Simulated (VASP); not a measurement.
# LiCl in VASP: a series of runs, part 2 of 2

VASP 6.6.1. Earlier steps stand in the parts before.

**3. Single point, HSE06**

This run uses another cell than the first one, of 16.70 Å³/atom.

POSCAR reads:

```
LiCl
1.0
    0.0000000000      2.5560252063      2.5560252063
    2.5560252063      0.0000000000      2.5560252063
    2.5560252063      2.5560252063      0.0000000000
Li Cl
1 1
Direct
    0.0000000000      0.0000000000      0.0000000000
    0.5000000000      0.5000000000      0.5000000000
```

INCAR.step1 reads:

```
ALGO = Normal
EDIFF = 1E-5
ENCUT = 520
GGA = PE
ISIF = 2
ISMEAR = 0
LASPH = T
LREAL = F
LWAVE = T
NBANDS = 12
NELM = 100
PREC = Accurate
SIGMA = 0.01
```

INCAR.step2 reads:

```
ALGO = Normal
EDIFF = 1E-7
ENCUT = 520
GGA = PE
HFSCREEN = 0.2079
ISIF = 2
ISMEAR = 0
ISTART = 1
LASPH = T
LCHARG = T
LELF = T
LHFCALC = T
LREAL = F
LVHAR = T
LWAVE = F
NBANDS = 12
NELM = 100
PREC = Accurate
PRECFOCK = Normal
SIGMA = 0.01
```

KPOINTS reads:

```
k-points
0
Gamma
  6 6 6
```

Potentials or basis: VASP PAW PBE potentials, release 64 (Li_sv, Cl).

Started as:

```console
> cat potpaw_PBE.64/Li_sv/POTCAR potpaw_PBE.64/Cl/POTCAR > POTCAR
> cp INCAR.step1 INCAR
> mpirun -np 1 vasp_std > vasp.out
> cp INCAR.step2 INCAR
> mpirun -np 1 vasp_std > vasp.out
```

OUTCAR:

```text
EDIFF = 1E-7
   ENCUT = 520
   GGA = PE
   HFSCREEN = 0.2079
   ISIF = 2
   ISMEAR = 0
   ISTART = 1
   LASPH = T
   LHFCALC = T
   LREAL = F
   NELM = 100
   PREC = Accurate
   PRECFOCK = Normal

 ion  position               nearest neighbor table
   1  0.000  0.000  0.000-   2 2.56   2 2.56   2 2.56   2 2.56   2 2.56   2 2.56
   2  0.500  0.500  0.500-   1 2.56   1 2.56   1 2.56   1 2.56   1 2.56   1 2.56

[... 427 lines left out ...]
     12      20.3664      0.00000

------------------------ aborting loop because EDIFF is reached ----------------------------------------

  FORCE on cell =-STRESS in cart. coord.  units (eV):
  Direction    XX          YY          ZZ          XY          YZ          ZX
  --------------------------------------------------------------------------------------
  -------------------------------------------------------------------------------------
  Total       -0.0041076     -0.0041076     -0.0041076      0.0000000      0.0000000      0.0000000
  in kB       -0.1970482     -0.1970482     -0.1970482      0.0000000      0.0000000      0.0000000
  external PRESSURE =      -0.1970482 kB  Pullay stress =       0.0000000 kB

 VOLUME and BASIS-vectors are now :
 -----------------------------------------------------------------------------
  energy-cutoff  :      520.00
  volume of cell :       33.40
      direct lattice vectors                 reciprocal lattice vectors
     0.000000000  2.556025206  2.556025206    -0.195616224  0.195616224  0.195616224
     2.556025206  0.000000000  2.556025206     0.195616224 -0.195616224  0.195616224
     2.556025206  2.556025206  0.000000000     0.195616224  0.195616224 -0.195616224

 POSITION                                       TOTAL-FORCE (eV/Angst)
 -----------------------------------------------------------------------------------
      0.00000      0.00000      0.00000        -0.000000      0.000000      0.000000
      2.55603      2.55603      2.55603         0.000000      0.000000     -0.000000
 -----------------------------------------------------------------------------------
    total drift:                                0.000001      0.000000     -0.000000

  FREE ENERGIE OF THE ION-ELECTRON SYSTEM (eV)
  ---------------------------------------------------
  free  energy   TOTEN  =        -8.4594271393 eV

  energy  without entropy=       -8.4594271393  energy(sigma->0) =       -8.45942714
```

OUTCAR.step1:

```text
EDIFF = 1E-5
   ENCUT = 520
   GGA = PE
   ISIF = 2
   ISMEAR = 0
[... 450 lines left out ...]
 -----------------------------------------------------------------------------------
      0.00000      0.00000      0.00000         0.000000      0.000000      0.000000
      2.55603      2.55603      2.55603        -0.000000     -0.000000     -0.000000
 -----------------------------------------------------------------------------------
    total drift:                                0.000000      0.000000      0.000000

  FREE ENERGIE OF THE ION-ELECTRON SYSTEM (eV)
  ---------------------------------------------------
  free  energy   TOTEN  =        -7.3844790252 eV

  energy  without entropy=       -7.3844790252  energy(sigma->0) =       -7.38447903
```

Run time: 16 min. Hardware: 1 thread of Intel Xeon Platinum 8259CL at 2.50GHz (Skylake/Cascade Lake), shared host; peak memory 0.26 GiB.

What came out:

| Quantity | Value |
| --- | --- |
| Free energy | -8.4594 eV |
| Band gap on the k mesh | 7.79 eV |

Caveat: the cutoff is under 1.25 times the usual one of these potentials, so pressure, stress and relaxed cells hold a basis-set (Pulay) error; the PAW data sets were made with another functional, which shifts forces and pressure a little. A k mesh can miss the band edges.

**4. Single point, HSE06 (biaxial xy strain +1.4%)**

POSCAR reads:

```
LiCl
1.0
    0.0000000000      2.5910427516      2.5560252063
    2.5910427516      0.0000000000      2.5560252063
    2.5910427516      2.5910427516      0.0000000000
Li Cl
1 1
Direct
    0.0000000000      0.0000000000      0.0000000000
    0.5000000000      0.5000000000      0.5000000000
```

INCAR.step1 reads:

```
PREC = Accurate ; ENCUT = 520
EDIFF = 1E-5 ; ISMEAR = 0
SIGMA = 0.01 ; LREAL = False
LASPH = True ; NELM = 80
ALGO = Normal ; ISIF = 2
LWAVE = True ; NBANDS = 12
GGA = PE
```

INCAR.step2 reads:

```
PREC = Accurate ; ENCUT = 520
EDIFF = 1E-7 ; ISMEAR = 0
SIGMA = 0.01 ; LREAL = False
LASPH = True ; NELM = 80
ALGO = Normal ; ISIF = 2
LWAVE = False ; LCHARG = True
GGA = PE ; LHFCALC = True
HFSCREEN = 0.2079 ; PRECFOCK = Normal
LELF = True ; LVHAR = True
NBANDS = 12 ; ISTART = 1
```

KPOINTS reads:

```
Automatic mesh
0
Gamma
  6 6 6
```

Started as:

```console
> cat potpaw_PBE.64/Li_sv/POTCAR potpaw_PBE.64/Cl/POTCAR > POTCAR
> cp INCAR.step1 INCAR
> mpirun -np 1 vasp_std > vasp.out
> cp INCAR.step2 INCAR
> mpirun -np 1 vasp_std > vasp.out
```

It took 29 min on 1 thread of Intel Xeon Platinum 8259CL at 2.50GHz (Skylake/Cascade Lake), shared host; peak memory 0.27 GiB.

Results (log left out):

- Free energy: -8.4568 eV
- Band gap on the k mesh: 7.62 eV

Levels at points of the mesh, in eV from the valence-band top:
| k point | band 3 | band 4 | band 5 | band 6 | band 7 | band 8 |
| --- | --- | --- | --- | --- | --- | --- |
| (0.00, 0.00, 0.00) | -0.04 | 0.00 | 0.00 | 7.62 | 13.39 | 13.39 |
| (0.50, 0.00, 0.00) | -2.98 | -0.31 | -0.27 | 8.09 | 10.91 | 11.03 |
| (0.50, 0.50, 0.00) | -3.04 | -1.20 | -1.20 | 9.23 | 9.59 | 14.11 |
| (0.50, 0.00, 0.50) | -3.04 | -1.20 | -1.10 | 9.26 | 9.65 | 13.91 |

Caveat: the cell differs from its parent crystal (biaxial xy strain +1.4%); the cutoff is under 1.25 times the usual one of these potentials, so pressure, stress and relaxed cells hold a basis-set (Pulay) error; the PAW data sets were made with another functional, which shifts forces and pressure a little.

**5. Summary**

```tsv
cell	gap on the mesh (eV)
a = 3.547 Å, angles 60.0°, 2 atoms	8.16
a = 3.615 Å, angles 60.0°, 2 atoms	7.79
a = 3.640, b = 3.640, c = 3.664 Å, angles 59.8, 59.8, 60.4°, 2 atoms	7.62
```

Alike in all rows: task single point; level HSE06; potentials or basis VASP PAW PBE potentials, release 64 (Li_sv, Cl); no spin polarisation; k mesh 6 × 6 × 6; cutoff (eV) 520; smearing gaussian 0.01 eV.

Caveats: the cutoff is under 1.25 times the usual one of these potentials, so pressure, stress and relaxed cells hold a basis-set (Pulay) error; the PAW data sets were made with another functional, which shifts forces and pressure a little.

Absolute energies hang on the potentials; compare differences alone.
